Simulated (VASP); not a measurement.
Wanted: the native input for a VASP 6.6.1 run.

```
Task                   : single point
Functional             : r2SCAN
Potentials or basis    : VASP PAW PBE potentials, release 64 (Ge_d)
Cutoff                 : 520 eV
k mesh                 : 18 × 18 × 18
Occupations            : gaussian, width 0.1 eV
Spin                   : no spin polarisation
Dipole correction      : no
Further INCAR settings : ALGO = Normal; EDIFF = 1e-06; NBANDS = 13
```

The system is Ge.

```xyz
1
Lattice="0.0000 2.1356 2.1356 2.1356 0.0000 2.1356 2.1356 2.1356 0.0000" Properties=species:S:1:pos:R:3 pbc="T T T"
Ge    0.0000    0.0000    0.0000
```

This cell differs from its parent crystal: strained.

The input as run:

POSCAR

```
Ge
1.0
    0.0000000000      2.1356274079      2.1356274079
    2.1356274079      0.0000000000      2.1356274079
    2.1356274079      2.1356274079      0.0000000000
Ge
1
Direct
    0.0000000000      0.0000000000      0.0000000000
```

INCAR.step1

```
PREC     = Accurate       # precision mode
ENCUT    = 520            # plane-wave cutoff, eV
ISMEAR   = 0              # smearing method
SIGMA    = 0.1            # smearing width, eV
LREAL    = False          # projectors in reciprocal space
LASPH    = True           # aspherical terms in the spheres
NELM     = 80             # most SCF steps
NBANDS   = 13             # bands
GGA      = PE             # functional
ALGO     = Normal         # electronic algorithm
EDIFF    = 1E-4           # SCF threshold, eV
LWAVE    = True           # write WAVECAR
LCHARG   = False          # write CHGCAR
```

INCAR.step2

```
PREC     = Accurate       # precision mode
ENCUT    = 520            # plane-wave cutoff, eV
EDIFF    = 1E-6           # SCF threshold, eV
ISMEAR   = 0              # smearing method
SIGMA    = 0.1            # smearing width, eV
LREAL    = False          # projectors in reciprocal space
LASPH    = True           # aspherical terms in the spheres
NELM     = 80             # most SCF steps
ALGO     = Normal         # electronic algorithm
ISIF     = 2              # what is computed and relaxed
LWAVE    = False          # write WAVECAR
LCHARG   = False          # write CHGCAR
METAGGA  = R2SCAN         # meta-GGA
LMIXTAU  = True         
NBANDS   = 13             # bands
ISTART   = 1
```

KPOINTS

```
regular mesh
0
Gamma
  18 18 18
```

Potentials or basis: VASP PAW PBE potentials, release 64 (Ge_d).

Launch:

```sh
$ cat potpaw_PBE.64/Ge_d/POTCAR > POTCAR
$ cp INCAR.step1 INCAR
$ mpirun -np 1 vasp_std > vasp.out
$ cp INCAR.step2 INCAR
$ mpirun -np 1 vasp_std > vasp.out
```

It gave:

| Item | Value |
| --- | --- |
| Pressure | -1.7 GPa |
| Band gap on the k mesh | zero (bands 7 and 8 overlap by 11.55 eV) |

Caveat: the cell differs from its parent crystal (strained); the PAW data sets were made with another functional, which shifts forces and pressure a little.

Run time: 50 s on 1 thread of Intel(R) Xeon(R) 6975P-C (Granite Rapids), with other jobs on the host, peak memory 0.17 GiB.
